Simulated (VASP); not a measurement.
# Ti (P6_3/mmc) in VASP: single point with r2SCAN

Aim: the single point of Ti with r2SCAN.

All numbers are computed with VASP 6.6.1; they aren't measurements. Logs are shortened: lines on timing, memory, paths and dates and some standing lists are left out, and cuts for length are marked.

**1. The cell of the first run**

Symmetry: P6_3/mmc, No. 194, hexagonal system. The conventional cell has a = 2.936 Å, b = 2.936 Å, c = 4.641 Å, α = 90.00°, β = 90.00°, γ = 120.00°. Within 3.8 Å of Ti (site symmetry -6m2) lie 12 Ti at 2.87 to 2.94 Å.

**2. Single point, r2SCAN**

File POSCAR:

```
Ti
1.0
    2.9357319200      0.0000000000      0.0000000000
   -1.4678659600      2.5424184200      0.0000000000
    0.0000000000      0.0000000000      4.6408561500
Ti
2
Direct
    0.3333333300      0.6666666700      0.2500000000
    0.6666666700      0.3333333300      0.7500000000
```

File INCAR.step1:

```
SYSTEM = Ti
PREC = Accurate
ENCUT = 550
ISMEAR = 0
SIGMA = 0.1
LREAL = .False.
LASPH = .True.
NELM = 120
NBANDS = 19
GGA = PE
ALGO = Normal
EDIFF = 1E-5
LWAVE = .True.
LCHARG = .False.
GGA_COMPAT = .False.
```

File INCAR.step2:

```
SYSTEM = Ti
PREC = Accurate
ENCUT = 550
EDIFF = 1E-6
ISMEAR = 0
SIGMA = 0.1
LREAL = .False.
LASPH = .True.
NELM = 120
ALGO = Normal
ISIF = 2
LWAVE = .False.
LCHARG = .False.
METAGGA = R2SCAN
LMIXTAU = .True.
NBANDS = 19
ISTART = 1
GGA_COMPAT = .False.
```

File KPOINTS:

```
regular mesh
0
Gamma
  6 6 4
  0 0 0
```

Potentials or basis: VASP PAW PBE potentials, release 64 (Ti_sv).

On the command line:

```bash
> cat potpaw_PBE.64/Ti_sv/POTCAR > POTCAR
> cp INCAR.step1 INCAR
> mpirun -np 1 vasp_std > vasp.out
> cp INCAR.step2 INCAR
> mpirun -np 1 vasp_std > vasp.out
```

OUTCAR:

```text
SYSTEM = Ti
   PREC = Accurate
   ENCUT = 550
   EDIFF = 1E-6
   ISMEAR = 0
   LREAL = .False.
   LASPH = .True.
   NELM = 120
   ISIF = 2
   METAGGA = R2SCAN
   ISTART = 1

 ion  position               nearest neighbor table
   1  0.333  0.667  0.250-   2 2.87   2 2.87   2 2.87   2 2.87   2 2.87   2 2.87
   2  0.667  0.333  0.750-   1 2.87   1 2.87   1 2.87   1 2.87   1 2.87   1 2.87

  LATTYP: Found a hexagonal cell.
 ALAT       =     2.9357319200
 C/A-ratio  =     1.5808174167

  Lattice vectors:

 A1 = (   2.9357319200,   0.0000000000,   0.0000000000)
 A2 = (  -1.4678659600,   2.5424184200,   0.0000000000)
 A3 = (   0.0000000000,   0.0000000000,   4.6408561500)

Analysis of symmetry for initial positions (statically):
=====================================================================
 Subroutine PRICEL returns:
 Original cell was already a primitive cell.

 Routine SETGRP: Setting up the symmetry group for a
 hexagonal supercell.

 Subroutine GETGRP returns: Found 24 space group operations
 (whereof 12 operations were pure point group operations)
 out of a pool of 24 trial point group operations.

The static configuration has the point symmetry D_3d.
 The point group associated with its full space group is D_6h.

Analysis of symmetry for dynamics (positions and initial velocities):
=====================================================================
 Subroutine PRICEL returns:
 Original cell was already a primitive cell.

 Routine SETGRP: Setting up the symmetry group for a
 hexagonal supercell.

 Subroutine GETGRP returns: Found 24 space group operations
 (whereof 12 operations were pure point group operations)
 out of a pool of 24 trial point group operations.

The dynamic configuration has the point symmetry D_3d.
 The point group associated with its full space group is D_6h.

 Subroutine INISYM returns: Found 24 space group operations
 (whereof 12 operations are pure point group operations),
 and found     1 'primitive' translations

----------------------------------------------------------------------------------------

                                     Primitive cell

  volume of cell :      34.6387

  direct lattice vectors                    reciprocal lattice vectors
     2.935731920  0.000000000  0.000000000     0.340630557  0.196663144  0.000000000
    -1.467865960  2.542418420  0.000000000     0.000000000  0.393326288  0.000000000
     0.000000000  0.000000000  4.640856150     0.000000000  0.000000000  0.215477483

  length of vectors
     2.935731920  2.935731919  4.640856150     0.393326288  0.393326288  0.215477483

  position of ions in fractional coordinates (direct lattice)
     0.333333330  0.666666670  0.250000000
     0.666666670  0.333333330  0.750000000

  ion indices of the primitive-cell ions
   primitive index   ion index
                 1           1
                 2           2

----------------------------------------------------------------------------------------

 KPOINTS: regular mesh

Automatic generation of k-mesh.
 Grid dimensions read from file:
 generate k-points for:    6    6    4

 Generating k-lattice:

  Cartesian coordinates                     Fractional coordinates (reciprocal lattice)
     0.056771760  0.032777191  0.000000000     0.166666667  0.000000000  0.000000000
     0.000000000  0.065554381  0.000000000     0.000000000  0.166666667  0.000000000
     0.000000000  0.000000000  0.053869371     0.000000000  0.000000000  0.250000000

  Length of vectors
     0.065554381  0.065554381  0.053869371

  Shift w.r.t. Gamma in fractional coordinates (k-lattice)
     0.000000000  0.000000000  0.000000000

 Subroutine IBZKPT returns following result:
 ===========================================

 Found     21 irreducible k-points:

 Following reciprocal coordinates:
            Coordinates               Weight
  0.000000  0.000000  0.000000      1.000000
  0.166667 -0.000000  0.000000      6.000000
  0.333333 -0.000000  0.000000      6.000000
  0.500000 -0.000000  0.000000      3.000000
  0.166667  0.166667  0.000000      6.000000
  0.333333  0.166667  0.000000     12.000000
[... 13 lines left out ...]
  0.333333  0.166667  0.500000     12.000000
  0.333333  0.333333  0.500000      2.000000
   k-points           NKPTS =     21   k-points in BZ     NKDIM =     21   number of bands    NBANDS=     19
   number of dos      NEDOS =    301   number of ions     NIONS =      2
   total plane-waves  NPLWV =  20736
   dimension x,y,z NGX =    24 NGY =   24 NGZ =   36
   dimension x,y,z NGXF=    48 NGYF=   48 NGZF=   72
   ions per type =               2
   NGX,Y,Z   is equivalent  to a cutoff of  13.59, 13.59, 12.90 a.u.
   NGXF,Y,Z  is equivalent  to a cutoff of  27.18, 27.18, 25.79 a.u.
 SYSTEM =  Ti
   PREC   = accura    normal or accurate (medium, high low for compatibility)
   ISTART =      1    job   : 0-new  1-cont  2-samecut
   ICHARG =      0    charge: 1-file 2-atom 10-const
   ISPIN  =      1    spin polarized calculation?
   LNONCOLLINEAR =      F non collinear calculations
   LSORBIT =      F    spin-orbit coupling
   LASPH  =      T    aspherical Exc in radial PAW
   ENCUT  =  550.0 eV  40.42 Ry    6.36 a.u.   5.61  5.61  8.87*2*pi/ulx,y,z
   NELM   =    120;   NELMIN=  2; NELMDL=  0     # of ELM steps
   EDIFF  = 0.1E-05   stopping-criterion for ELM
   LREAL  =      F    real-space projection
   EDIFFG = 0.1E-04   stopping-criterion for IOM
   NSW    =      0    number of steps for IOM
   IBRION =     -1    ionic relax: 0-MD 1-quasi-New 2-CG
   NFREE  =      0    steps in history (QN), initial steepest desc. (CG)
   ISIF   =      2    stress and relaxation
   ISYM   =      2    0-nonsym 1-usesym 2-fastsym
   POTIM  = 0.5000    time-step for ionic-motion
   TEBEG  =    0.0;   TEEND  =   0.0 temperature during run
   PSTRESS=    0.0 pullay stress
   NELECT =      24.0000    total number of electrons
   NUPDOWN=      -1.0000    fix difference up-down
   EMIN   =  10.00;   EMAX   =-10.00  energy-range for DOS
   EFERMI =   0.00;   METHOD = LEGACY
   ISMEAR =     0;   SIGMA  =   0.10  broadening in eV -4-tet -1-fermi 0-gaus
   EFERMI_NEDOS =   21; number of points for ismear=-14 and -15
   IALGO  =     38    algorithm
   IMIX   =      4    mixing-type and parameters
     AMIX     =   0.40;   BMIX     =  1.00
     AMIX_MAG =   1.60;   BMIX_MAG =  1.00
  volume/ion in A,a.u.               =      17.32       116.88
  Fermi-wavevector in a.u.,A,eV,Ry     =   1.448632  2.737518 28.552297  2.098535
  Thomas-Fermi vector in A             =   2.566451
   LORBIT       =      0    0 simple, 1 ext, 2 COOP (PROOUT), +10 PAW based schemes
   METAGGA = R2SCAN    functional components
   LHFCALC =     F    Hartree Fock is set to
   AEXX    =    0.0000 exact exchange contribution
   IVDW    =     0    specifies the selected vdW correction
   LEPSILON=     F    determine dielectric tensor
   LRPA    =     F    only Hartree local field effects (RPA)
 non-spin polarized calculation
 Gauss-broadening in eV      SIGMA  =   0.10
  energy-cutoff  :      550.00
  volume of cell :       34.64
 maximum number of plane-waves:      1028
 NGX is ok and might be reduce to    24

 number of electron      24.0000002 magnetization

 Free energy of the ion-electron system (eV)
  ---------------------------------------------------
  ext. energy  EPLUGINS =         0.00000000
  ---------------------------------------------------
  free energy    TOTEN  =       -25.88905380 eV

  energy without entropy =      -25.87120784  energy(sigma->0) =      -25.88013082

 E-fermi :   8.4912     XC(G=0): -12.4107

 val. band max:        8.4600849727   @ k =   0.0000   0.0000   0.2500
 cond. band min:       8.5024840091   @ k =   0.0000   0.0000   0.5000
 fundamental gap:      0.0423990364
 Fermi energy:         8.4912277436

 k-point     1 :       0.0000    0.0000    0.0000
  band No.  band energies     occupation
      1     -50.8040      2.00000
      2     -50.6578      2.00000
      3     -26.3625      2.00000
      4     -25.6999      2.00000
      5     -25.6999      2.00000
      6     -25.6159      2.00000
[... 11 lines left out ...]
     18      10.2554      0.00000
     19      11.8271      0.00000

 k-point     2 :       0.1667   -0.0000    0.0000
  band No.  band energies     occupation
      1     -50.7766      2.00000
      2     -50.6477      2.00000
      3     -26.3004      2.00000
      4     -25.8223      2.00000
      5     -25.7396      2.00000
      6     -25.7201      2.00000
[... 11 lines left out ...]
     18      10.3124      0.00000
     19      12.0158      0.00000

 k-point     3 :       0.3333   -0.0000    0.0000
  band No.  band energies     occupation
      1     -50.7165      2.00000
      2     -50.6325      2.00000
      3     -26.1498      2.00000
      4     -26.0717      2.00000
      5     -25.9544      2.00000
      6     -25.8137      2.00000
[... 11 lines left out ...]
     18      11.4397      0.00000
     19      12.2152      0.00000

 k-point     4 :       0.5000   -0.0000    0.0000
  band No.  band energies     occupation
      1     -50.6792      2.00000
      2     -50.6318      2.00000
      3     -26.1973      2.00000
      4     -26.0658      2.00000
      5     -26.0385      2.00000
      6     -25.8490      2.00000
[... 11 lines left out ...]
     18      12.2723      0.00000
     19      12.9606      0.00000

 k-point     5 :       0.1667    0.1667    0.0000
  band No.  band energies     occupation
      1     -50.7326      2.00000
      2     -50.6353      2.00000
      3     -26.1928      2.00000
      4     -25.9518      2.00000
      5     -25.9413      2.00000
      6     -25.7748      2.00000
[... 11 lines left out ...]
     18      11.3832      0.00000
     19      12.0832      0.00000
[... 268 lines left out ...]
      2     -50.6555      2.00000
      3     -26.2625      2.00000
      4     -26.2625      2.00000
      5     -25.7849      2.00000
      6     -25.7849      2.00000
[... 11 lines left out ...]
     18      12.1139      0.00000
     19      12.4171      0.00000

 k-point    19 :       0.1667    0.1667    0.5000
  band No.  band energies     occupation
      1     -50.6841      2.00000
      2     -50.6841      2.00000
      3     -26.1075      2.00000
      4     -26.1075      2.00000
      5     -25.7934      2.00000
      6     -25.7934      2.00000
[... 11 lines left out ...]
     18      11.6883      0.00000
     19      11.9888      0.00000

 k-point    20 :       0.3333    0.1667    0.5000
  band No.  band energies     occupation
      1     -50.6555      2.00000
      2     -50.6555      2.00000
      3     -26.2091      2.00000
      4     -26.2091      2.00000
      5     -25.8712      2.00000
      6     -25.8712      2.00000
[... 11 lines left out ...]
     18      11.9742      0.00000
     19      13.2301      0.00000

 k-point    21 :       0.3333    0.3333    0.5000
  band No.  band energies     occupation
      1     -50.6459      2.00000
      2     -50.6459      2.00000
      3     -26.1747      2.00000
      4     -26.1747      2.00000
      5     -25.9806      2.00000
      6     -25.9806      2.00000
[... 11 lines left out ...]
     18      11.7632      0.00000
     19      15.4462      0.00000

------------------------ aborting loop because EDIFF is reached ----------------------------------------

  FORCE on cell =-STRESS in cart. coord.  units (eV):
  Direction    XX          YY          ZZ          XY          YZ          ZX
  --------------------------------------------------------------------------------------
  -------------------------------------------------------------------------------------
  Total        0.0170855      0.0170855      0.2983381     -0.0000000      0.0000000      0.0000000
  in kB        0.7902731      0.7902731     13.7993206     -0.0000000      0.0000000      0.0000000
  external PRESSURE =       5.1266222 kB  Pullay stress =       0.0000000 kB

 VOLUME and BASIS-vectors are now :
 -----------------------------------------------------------------------------
  energy-cutoff  :      550.00
  volume of cell :       34.64
      direct lattice vectors                 reciprocal lattice vectors
     2.935731920  0.000000000  0.000000000     0.340630557  0.196663144  0.000000000
    -1.467865960  2.542418420  0.000000000     0.000000000  0.393326288  0.000000000
     0.000000000  0.000000000  4.640856150     0.000000000  0.000000000  0.215477483

 POSITION                                       TOTAL-FORCE (eV/Angst)
 -----------------------------------------------------------------------------------
     -0.00000      1.69495      1.16021        -0.000000     -0.000000      0.000000
      1.46787      0.84747      3.48064         0.000000      0.000000      0.000000
 -----------------------------------------------------------------------------------
    total drift:                               -0.000009      0.000005     -0.000000

  FREE ENERGIE OF THE ION-ELECTRON SYSTEM (eV)
  ---------------------------------------------------
  free  energy   TOTEN  =       -25.8890538029 eV

  energy  without entropy=      -25.8712078375  energy(sigma->0) =      -25.88013082
```

It used 100 s of CPU time on 1 thread of Intel Xeon 8481C, with other jobs on the host.

Results:

```
Free energy            : -25.8891 eV
Pressure               : 0.5 GPa
Band gap on the k mesh : zero (bands 12 and 13 overlap by 1.21 eV)
```

Caveat: the k points lie up to 0.41 Å⁻¹ apart, too coarse for converged energies and pressures of a metal; the PAW data sets were made with another functional, which shifts forces and pressure a little.

The gap in the log of VASP goes by the Fermi energy; the results here count the filled bands.